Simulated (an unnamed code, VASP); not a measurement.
# One calculation of AlH7, two programs

The input INCAR:

```
SYSTEM = AlH7
PREC     = Accurate       ! precision mode
ENCUT    = 600            ! plane-wave cutoff, eV
EDIFF    = 1E-6           ! SCF threshold, eV
ISMEAR   = 0              ! smearing method
SIGMA    = 0.2            ! smearing width, eV
LREAL    = .FALSE.        ! projectors in reciprocal space
LASPH    = .TRUE.         ! aspherical terms in the spheres
NELM     = 100            ! most SCF steps
ALGO     = Normal         ! electronic algorithm
ISIF     = 3              ! what is computed and relaxed
LWAVE    = .FALSE.        ! write WAVECAR
LCHARG   = .FALSE.        ! write CHGCAR
GGA      = PE             ! functional
IBRION   = 2              ! ionic algorithm
NSW      = 36             ! ionic steps
EDIFFG   = -0.08          ! ionic threshold
```

The input KPOINTS:

```
Automatic mesh
0
G
  4 4 4
  0 0 0
```

POSCAR

```
AlH7
1.0
    4.4000000000      0.0000000000      0.0000000000
   -2.2000000000      3.8105117800      0.0000000000
    0.0000000000      0.0000000000      3.9500000000
Al H
1 7
Direct
    0.0000000000      0.0000000000      0.0000000000
    0.3333333300      0.6666666700      0.5940000000
    0.3333333300      0.6666666700      0.4060000000
    0.6666666700      0.3333333300      0.4060000000
    0.6666666700      0.3333333300      0.5940000000
    0.3640000000      0.0000000000      0.0000000000
    0.6360000000      0.6360000000      0.0000000000
    0.0000000000      0.3640000000      0.0000000000
```

Input for the unnamed code:

```yaml
crystal:
  lattice:
    - [4.4, 0.0, 0.0]
    - [-2.2, 3.81051178, 0.0]
    - [0.0, 0.0, 3.95]
  atoms:
    - { symbol: Al, position: [0.0, 0.0, 0.0] }
    - { symbol: H, position: [0.33333333, 0.66666667, 0.594] }
    - { symbol: H, position: [0.33333333, 0.66666667, 0.406] }
    - { symbol: H, position: [0.66666667, 0.33333333, 0.406] }
    - { symbol: H, position: [0.66666667, 0.33333333, 0.594] }
    - { symbol: H, position: [0.364, 0.0, 0.0] }
    - { symbol: H, position: [0.636, 0.636, 0.0] }
    - { symbol: H, position: [0.0, 0.364, 0.0] }
basis:
  ecutwfc: 420
kpoints:
  mp_grid: { grid: [4, 4, 4] }
hamiltonian:
  xc: pbe
scf:
  occupations: { method: gaussian, width: 0.2 }
  lower_state_search: "off"
output:
  forces: true
  stress: true
  eigenvalues: true
relax:
  adjacent_minimum: "off"
  f_tol: 0.08
  max_steps: 16
  cell: { stress_tol: 0.8 }
```

Alike in both runs: task relaxation of cell and atoms; functional PBE; k mesh 4 × 4 × 4; occupations gaussian, width 0.2 eV; no spin polarisation.

```csv
,VASP,unnamed code
version,VASP 6.6.1,unnamed code
potentials or method,"VASP PAW PBE potentials, release 64 (Al, H)","scalar-relativistic, plane waves, PAW"
plane-wave cutoff (eV),600,420
valence electrons in the cell,10,10
```

|  | VASP | unnamed code | unnamed code less VASP |
| --- | --- | --- | --- |
| gap on the k mesh at the Fermi level, each at its own relaxed structure (eV) | 3.62 | 3.92 | +0.299 |
| relaxed volume (Å³/atom) | 14.02 | 16.81 | +2.792 |
| relaxed length of the cell vector where the two differ most in proportion (Å) | 5.025 | 5.380 | +0.3556 |

One of these differences is far larger than is usual between the two programs; its cause wasn't traced.

Noted on VASP's run: the volume moved by over 15 %.

How long it took:

- unnamed code: 15 s of wall time on 1 thread of an Arm Neoverse V2, started by `dft run input.yaml --threads 1 --pin off --max-ram 2560MiB --backend cpu --events-out ev --progress --plain --runs-dir out`.

Each time is that of a single run on a host shared with other jobs, which can slow it. The unnamed code's time covers its whole relaxation, of 11 steps. The unnamed code was a development build. These times show the scale of the cost.
